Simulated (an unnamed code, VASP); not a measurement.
## One calculation of NbB2P3, two programs

```xyz
6
Lattice="5.2599 0.0000 0.0000 -2.6300 4.5552 0.0000 0.0000 0.0000 2.9524" Properties=species:S:1:pos:R:3 pbc="T T T"
Nb    0.0000    0.0000    0.0000
B     0.0000    3.0368    0.0000
B     2.6300    1.5184    0.0000
P     2.6300    0.0000    1.4762
P     1.3150    2.2776    1.4762
P    -1.3150    2.2776    1.4762
```

Change from the starting cell: species swapped into the PrB2Ru3 type (P6/mmm, No. 191).

Alike in both runs: task single point; functional PBE; k mesh 6 × 6 × 6; occupations gaussian, width 0.1 eV; collinear spin.

|  | VASP | unnamed code |
| --- | --- | --- |
| version | VASP 6.6.1 | unnamed code |
| potentials or method | VASP PAW PBE potentials, release 64 (Nb_sv, B, P) | scalar-relativistic, plane waves, PAW |
| plane-wave cutoff (eV) | 520 | 420 |
| valence electrons in the cell | 34 | 34 |

```csv
,VASP,unnamed code,unnamed code less VASP
gap on the k mesh at the Fermi level (eV),none,none,-
pressure (GPa),-0.4,-0.1,+0.29
net moment per atom (μB),0.00,0.00,0.000
```

A gap of «none» marks a metal or a gap that the smearing closes. The unnamed code's warnings: seeded moment not kept.

How long it took:

|  | VASP | unnamed code |
| --- | --- | --- |
| wall time | not given | 8.7 s |
| run on | 1 core | 1 thread |
| processor | Intel Xeon Platinum 8259CL (Skylake/Cascade Lake) | Intel Xeon Platinum 8375C (Ice Lake) |
| launch command | `mpirun -np 1 vasp_std > vasp.out` | `dft run input.yaml --threads 1 --pin off --max-ram 2048MiB --backend cpu --events-out ev --progress --plain --runs-dir out` |

Each run was timed once on a shared host, so it is rough. A time includes anything else that the run computed. The unnamed code was a development build.
